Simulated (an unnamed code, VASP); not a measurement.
SiSnSeS2 in VASP and in the unnamed code

```xyz
10
Lattice="4.2199 0.0000 0.0000 0.0000 4.2199 0.0000 0.0000 0.0000 12.3067" Properties=species:S:1:pos:R:3 pbc="T T T"
Si    0.0000    0.0000    6.1534
Si    2.1099    2.1099    6.1534
Sn    0.0000    2.1099   10.9229
Sn    2.1099    0.0000    1.3838
Se    2.1099    0.0000    7.5041
Se    0.0000    2.1099    4.8027
S     2.1099    0.0000   10.9200
S     0.0000    2.1099    1.3867
S     0.0000    2.1099    8.1215
S     2.1099    0.0000    4.1852
```

Change from the starting cell: species swapped into the LaBiS2O type (P4/nmm, No. 129).

Alike in both runs: functional PBE; k mesh 3 × 3 × 1; occupations gaussian, width 0.15 eV; no spin polarisation.

The unnamed code relaxed the structure, and its values are those at the end. VASP's run is a single point on that final structure, the one shown.

|  | VASP | unnamed code |
| --- | --- | --- |
| version | VASP 6.6.1 | unnamed code |
| potentials or method | VASP PAW PBE potentials, release 64 (Si, Sn_d, Se, S) | scalar-relativistic, plane waves, PAW |
| plane-wave cutoff (eV) | 500 | 420 |
| valence electrons in the cell | 72 | 92 |

```csv
,VASP,unnamed code,unnamed code less VASP
gap on the k mesh at the Fermi level (eV),none,none,-
pressure (GPa),0.0,0.0,+0.02
rms of the force components (eV/Å),0.011,0.007,-0.0040
```

A gap of «none» marks a metal or a gap that the smearing closes. With one functional, cell and mesh, what is left measures potentials, basis and numerics. VASP's potentials hold 72 valence electrons a cell and the unnamed code's 92, so a difference there can come from the potentials and not from the codes.

The k mesh is coarse, so the values compare programs but aren't converged.

How long it took:

- unnamed code: 23 s of wall time on 1 thread of an Intel Xeon 6975P-C (Granite Rapids), started by `dft run input.yaml --threads 1 --pin off --max-ram 2560MiB --backend cpu --events-out ev --progress --plain --runs-dir out`.

Each time is that of a single run on a shared host, so it is rough. The unnamed code's time covers its whole relaxation, of 8 steps. The unnamed code was a development build. These times show the scale of the cost.
